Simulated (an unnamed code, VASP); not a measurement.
# MgO: VASP beside the unnamed code

```
CELL_PARAMETERS angstrom
2.16527 2.16527 0.00000
-2.16527 2.16527 0.00000
0.00000 0.00000 4.13335
ATOMIC_POSITIONS crystal
Mg 0.00000 0.00000 0.00000
Mg 0.50000 0.50000 0.50000
O 0.50000 0.50000 0.00000
O 0.00000 0.00000 0.50000
```

Alike in both runs: task single point; functional r2SCAN; k mesh 8 × 8 × 6; occupations gaussian, width 0.02 eV; no spin polarisation.

|  | VASP | unnamed code |
| --- | --- | --- |
| version | VASP 6.6.1 | unnamed code |
| potentials or method | VASP PAW PBE potentials, release 64 (Mg_sv, O) | scalar-relativistic, plane waves, PAW |
| plane-wave cutoff (eV) | 920 | 500 |
| valence electrons in the cell | 32 | 32 |

The unnamed code gave:

| Quantity | Value |
| --- | --- |
| gap on the k mesh at the Fermi level (eV) | 5.22 |
| least direct gap on the mesh (eV) | 5.22 |
| pressure (GPa) | -5.8 |
| traceless stress, the component that is largest in VASP (GPa) | 5.76 |

Task: Estimate VASP's values.

Result: gap on the k mesh at the Fermi level (eV): 5.24; least direct gap on the mesh (eV): 5.24; pressure (GPa): -5.2; traceless stress, the component that is largest in VASP (GPa): 5.97.

VASP's potentials were made for PBE, not for r2SCAN. The functional is the same, so the differences come from potentials, cutoffs and numerics.

Time and hardware:

- unnamed code: 9.6 s of wall time on 1 thread of an Arm Neoverse V1, started by `dft run input.yaml --threads 1 --pin off --max-ram 2560MiB --backend cpu --events-out ev --progress --plain --runs-dir out`.

Each time is that of a single run on a host shared with other jobs, which can slow it. A run may also have computed things that aren't shown. The unnamed code was a development build. These times show the scale of the cost.
